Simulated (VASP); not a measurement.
# Cu (Fm-3m) in VASP: relaxation of cell and atoms with PBEsol

Aim: the relaxation of cell and atoms of Cu with PBEsol.

Program: VASP 6.6.1. These are calculated values, not measurements. Logs are shortened: lines on timing, memory, paths and dates and some standing lists are left out, and cuts for length are marked.

## (1) The cell of the first run

It takes space group Fm-3m (No. 225, cubic). The conventional cell has a = 3.565 Å, b = 3.565 Å, c = 3.565 Å, α = 90.00°, β = 90.00°, γ = 90.00°. Within 3.3 Å of Cu (site symmetry m-3m) lie 12 Cu at 2.52 Å.

## (2) Relaxation of cell and atoms, PBEsol

Contents of INCAR:

```
SYSTEM = Cu
PREC = Accurate
ENCUT = 600
EDIFF = 1E-7
ISMEAR = -1
SIGMA = 0.1
LREAL = .FALSE.
LASPH = .TRUE.
NELM = 120
ALGO = Normal
ISIF = 3
LWAVE = .FALSE.
LCHARG = .FALSE.
GGA = PS
IBRION = 2
NSW = 80
EDIFFG = -0.03
GGA_COMPAT = .FALSE.
NELMIN = 4
```

Contents of KPOINTS:

```
Automatic mesh
0
G
  6 6 6
  0 0 0
```

Contents of POSCAR:

```
Cu
1.0
    3.5652612102      0.0000000000      0.0000000000
    0.0000000000      3.5652612102      0.0000000000
    0.0000000000      0.0000000000      3.5652612102
Cu
4
Direct
    0.0000000000      0.0000000000      0.0000000000
    0.0000000000      0.5000000000      0.5000000000
    0.5000000000      0.0000000000      0.5000000000
    0.5000000000      0.5000000000      0.0000000000
```

Potentials or basis: VASP PAW PBE potentials, release 64 (Cu).

On the command line:

```bash
cat potpaw_PBE.64/Cu/POTCAR > POTCAR
mpirun -np 1 vasp_std > vasp.out
```

OUTCAR:

```text
SYSTEM = Cu
   PREC = Accurate
   ENCUT = 600
   EDIFF = 1E-7
   ISMEAR = -1
   LREAL = .FALSE.
   LASPH = .TRUE.
   NELM = 120
   ISIF = 3
   GGA = PS
   IBRION = 2
   NSW = 80
   EDIFFG = -0.03
   NELMIN = 4

 ion  position               nearest neighbor table
   1  0.000  0.000  0.000-   2 2.52   3 2.52   4 2.52   2 2.52   3 2.52   2 2.52   4 2.52   2 2.52
                             3 2.52   4 2.52   3 2.52   4 2.52
   2  0.000  0.500  0.500-   1 2.52   3 2.52   4 2.52   1 2.52   4 2.52   1 2.52   3 2.52   1 2.52
                             3 2.52   4 2.52   4 2.52   3 2.52
   3  0.500  0.000  0.500-   1 2.52   2 2.52   4 2.52   1 2.52   4 2.52   2 2.52   4 2.52   4 2.52
                             1 2.52   2 2.52   1 2.52   2 2.52
   4  0.500  0.500  0.000-   1 2.52   2 2.52   3 2.52   2 2.52   3 2.52   1 2.52   3 2.52   3 2.52
                             1 2.52   2 2.52   2 2.52   1 2.52

  LATTYP: Found a simple cubic cell.
 ALAT       =     3.5652612102

  Lattice vectors:

 A1 = (   3.5652612102,   0.0000000000,   0.0000000000)
 A2 = (   0.0000000000,   3.5652612102,   0.0000000000)
 A3 = (   0.0000000000,   0.0000000000,   3.5652612102)

Analysis of symmetry for initial positions (statically):
=====================================================================
 Subroutine PRICEL returns following result:

  LATTYP: Found a face centered cubic cell.
 ALAT       =     3.5652612102

  Lattice vectors:

 A1 = (   1.7826306051,  -1.7826306051,   0.0000000000)
 A2 = (   1.7826306051,   0.0000000000,   1.7826306051)
 A3 = (   0.0000000000,  -1.7826306051,   1.7826306051)

   4 primitive cells build up your supercell.

 Routine SETGRP: Setting up the symmetry group for a
 simple cubic supercell.

 Subroutine GETGRP returns: Found 48 space group operations
 (whereof 48 operations were pure point group operations)
 out of a pool of 48 trial point group operations.

The static configuration has the point symmetry O_h .

Analysis of symmetry for dynamics (positions and initial velocities):
=====================================================================
 Subroutine PRICEL returns following result:

  LATTYP: Found a face centered cubic cell.
 ALAT       =     3.5652612102

  Lattice vectors:

 A1 = (   1.7826306051,  -1.7826306051,   0.0000000000)
 A2 = (   1.7826306051,   0.0000000000,   1.7826306051)
 A3 = (   0.0000000000,  -1.7826306051,   1.7826306051)

   4 primitive cells build up your supercell.

 Routine SETGRP: Setting up the symmetry group for a
 simple cubic supercell.

 Subroutine GETGRP returns: Found 48 space group operations
 (whereof 48 operations were pure point group operations)
 out of a pool of 48 trial point group operations.

The dynamic configuration has the point symmetry O_h .

 Subroutine INISYM returns: Found 48 space group operations
 (whereof 48 operations are pure point group operations),
 and found     4 'primitive' translations

----------------------------------------------------------------------------------------

                                     Primitive cell

  volume of cell :      11.3296

  direct lattice vectors                    reciprocal lattice vectors
     1.782630605 -1.782630605  0.000000000     0.280484358 -0.280484358 -0.280484358
     1.782630605  0.000000000  1.782630605     0.280484358  0.280484358  0.280484358
     0.000000000 -1.782630605  1.782630605    -0.280484358 -0.280484358  0.280484358

  length of vectors
     2.521020378  2.521020378  2.521020378     0.485813158  0.485813158  0.485813158

  position of ions in fractional coordinates (direct lattice)
     0.000000000  0.000000000  0.000000000

  ion indices of the primitive-cell ions
   primitive index   ion index
                 1           1

----------------------------------------------------------------------------------------

 KPOINTS: Automatic mesh

Automatic generation of k-mesh.
 Grid dimensions read from file:
 generate k-points for:    6    6    6

 Generating k-lattice:

  Cartesian coordinates                     Fractional coordinates (reciprocal lattice)
     0.046747393  0.000000000  0.000000000     0.166666667  0.000000000  0.000000000
     0.000000000  0.046747393  0.000000000     0.000000000  0.166666667  0.000000000
     0.000000000  0.000000000  0.046747393     0.000000000  0.000000000  0.166666667

  Length of vectors
     0.046747393  0.046747393  0.046747393

  Shift w.r.t. Gamma in fractional coordinates (k-lattice)
     0.000000000  0.000000000  0.000000000

 Subroutine IBZKPT returns following result:
 ===========================================

 Found     20 irreducible k-points:

 Following reciprocal coordinates:
            Coordinates               Weight
  0.000000  0.000000  0.000000      1.000000
  0.166667  0.000000  0.000000      6.000000
  0.333333  0.000000  0.000000      6.000000
  0.500000  0.000000  0.000000      3.000000
  0.166667  0.166667  0.000000     12.000000
  0.333333  0.166667  0.000000     24.000000
[... 12 lines left out ...]
  0.500000  0.500000  0.333333      6.000000
  0.500000  0.500000  0.500000      1.000000
   k-points           NKPTS =     20   k-points in BZ     NKDIM =     20   number of bands    NBANDS=     26
   number of dos      NEDOS =    301   number of ions     NIONS =      4
   total plane-waves  NPLWV =  21952
   dimension x,y,z NGX =    28 NGY =   28 NGZ =   28
   dimension x,y,z NGXF=    56 NGYF=   56 NGZF=   56
   ions per type =               4
   NGX,Y,Z   is equivalent  to a cutoff of  13.06, 13.06, 13.06 a.u.
   NGXF,Y,Z  is equivalent  to a cutoff of  26.11, 26.11, 26.11 a.u.
 SYSTEM =  Cu
   PREC   = accura    normal or accurate (medium, high low for compatibility)
   ISTART =      0    job   : 0-new  1-cont  2-samecut
   ICHARG =      2    charge: 1-file 2-atom 10-const
   ISPIN  =      1    spin polarized calculation?
   LNONCOLLINEAR =      F non collinear calculations
   LSORBIT =      F    spin-orbit coupling
   LASPH  =      T    aspherical Exc in radial PAW
   ENCUT  =  600.0 eV  44.10 Ry    6.64 a.u.   7.12  7.12  7.12*2*pi/ulx,y,z
   NELM   =    120;   NELMIN=  4; NELMDL= -5     # of ELM steps
   EDIFF  = 0.1E-06   stopping-criterion for ELM
   LREAL  =      F    real-space projection
   EDIFFG = -.3E-01   stopping-criterion for IOM
   NSW    =     80    number of steps for IOM
   IBRION =      2    ionic relax: 0-MD 1-quasi-New 2-CG
   NFREE  =      1    steps in history (QN), initial steepest desc. (CG)
   ISIF   =      3    stress and relaxation
   ISYM   =      2    0-nonsym 1-usesym 2-fastsym
   POTIM  = 0.5000    time-step for ionic-motion
   TEBEG  =    0.0;   TEEND  =   0.0 temperature during run
   PSTRESS=    0.0 pullay stress
   NELECT =      44.0000    total number of electrons
   NUPDOWN=      -1.0000    fix difference up-down
   EMIN   =  10.00;   EMAX   =-10.00  energy-range for DOS
   EFERMI =   0.00;   METHOD = LEGACY
   ISMEAR =    -1;   SIGMA  =   0.10  broadening in eV -4-tet -1-fermi 0-gaus
   EFERMI_NEDOS =   21; number of points for ismear=-14 and -15
   IALGO  =     38    algorithm
   IMIX   =      4    mixing-type and parameters
     AMIX     =   0.40;   BMIX     =  1.00
     AMIX_MAG =   1.60;   BMIX_MAG =  1.00
  volume/ion in A,a.u.               =      11.33        76.46
  Fermi-wavevector in a.u.,A,eV,Ry     =   1.621067  3.063373 35.754193  2.627859
  Thomas-Fermi vector in A             =   2.714904
   LORBIT       =      0    0 simple, 1 ext, 2 COOP (PROOUT), +10 PAW based schemes
   GGA     = PS    functional components
   LHFCALC =     F    Hartree Fock is set to
   AEXX    =    0.0000 exact exchange contribution
   IVDW    =     0    specifies the selected vdW correction
   LEPSILON=     F    determine dielectric tensor
   LRPA    =     F    only Hartree local field effects (RPA)
 conjugate gradient relaxation of ions
 non-spin polarized calculation
  energy-cutoff  :      600.00
  volume of cell :       45.32
 maximum number of plane-waves:      1532
   NGX = 15   NGY = 15   NGZ = 15

--------------------------------------- Ionic step        1  -------------------------------------------

 number of electron      43.9999902 magnetization

 Free energy of the ion-electron system (eV)
  ---------------------------------------------------
  ext. energy  EPLUGINS =         0.00000000
  ---------------------------------------------------
  free energy    TOTEN  =       -17.23957959 eV

  energy without entropy =      -17.18789795  energy(sigma->0) =      -17.21373877

------------------------ aborting loop because EDIFF is reached ----------------------------------------

  FORCE on cell =-STRESS in cart. coord.  units (eV):
  Direction    XX          YY          ZZ          XY          YZ          ZX
  --------------------------------------------------------------------------------------
  -------------------------------------------------------------------------------------
  Total        0.2228521      0.2228521      0.2228521      0.0000000     -0.0000000      0.0000000
  in kB        7.8786745      7.8786745      7.8786745      0.0000000     -0.0000000      0.0000000
  external PRESSURE =       7.8786745 kB  Pullay stress =       0.0000000 kB
[... 61 lines left out ...]
  energy  without entropy=      -17.1880447907  energy(sigma->0) =      -17.21395544

--------------------------------------- Ionic step        3  -------------------------------------------

 number of electron      43.9999891 magnetization

 Free energy of the ion-electron system (eV)
  ---------------------------------------------------
  ext. energy  EPLUGINS =         0.00000000
  ---------------------------------------------------
  free energy    TOTEN  =       -17.24011161 eV

  energy without entropy =      -17.18834749  energy(sigma->0) =      -17.21422955

 E-fermi :   7.8781     XC(G=0): -13.1238

 val. band max:        7.7964949341   @ k =   0.3333   0.3333   0.0000
 cond. band min:       7.9295954244   @ k =   0.3333   0.3333   0.1667
 fundamental gap:      0.1331004903
 Fermi energy:         7.8781113020

 k-point     1 :       0.0000    0.0000    0.0000
  band No.  band energies     occupation
      1      -1.8098      2.00000
      2       2.7572      2.00000
      3       2.7572      2.00000
      4       2.7572      2.00000
      5       3.2412      2.00000
      6       3.2412      2.00000
[... 600 lines left out ...]
  FREE ENERGIE OF THE ION-ELECTRON SYSTEM (eV)
  ---------------------------------------------------
  free  energy   TOTEN  =       -17.2401116122 eV

  energy  without entropy=      -17.1883474891  energy(sigma->0) =      -17.21422955

 reached required accuracy - stopping structural energy minimisation
```

It took 35 s on 1 thread of Intel Xeon 8481C, shared host; peak memory 0.17 GiB.

What came out:

| Property | Result |
| --- | --- |
| Free energy | -17.2401 eV |
| Relaxed volume | 11.38 Å³/atom |
| Relaxed cell | a = 3.571 Å, b = 3.571 Å, c = 3.571 Å, α = 90.00°, β = 90.00°, γ = 90.00° |
| Space group after relaxing (to 0.1 Å) | Fm-3m (No. 225) |
| Energy gained by relaxing | 0.1 meV/atom |
| Ionic steps | 3 |
| Pressure after relaxing | 0.0 GPa |
| Band gap on the k mesh | zero (bands 22 and 23 overlap by 2.58 eV) |

The path:
| step | energy change (eV) | largest force (eV/Å) | pressure (GPa) | volume (Å³) |
| --- | --- | --- | --- | --- |
| 1 | 0.0000 | 0.0000 | 0.79 | 45.32 |
| 2 | -0.0003 | 0.0000 | -0.52 | 45.68 |
| 3 | -0.0005 | 0.0000 | 0.00 | 45.54 |

Final structure:
```
CELL_PARAMETERS angstrom
3.57095 0.00000 0.00000
0.00000 3.57095 0.00000
0.00000 0.00000 3.57095
ATOMIC_POSITIONS crystal
Cu 0.00000 0.00000 0.00000
Cu 0.00000 0.50000 0.50000
Cu 0.50000 0.00000 0.50000
Cu 0.50000 0.50000 0.00000
```

Caveat: the PAW data sets were made with another functional, which shifts forces and pressure a little.

The gap in the log of VASP goes by the Fermi energy; the results here count the filled bands.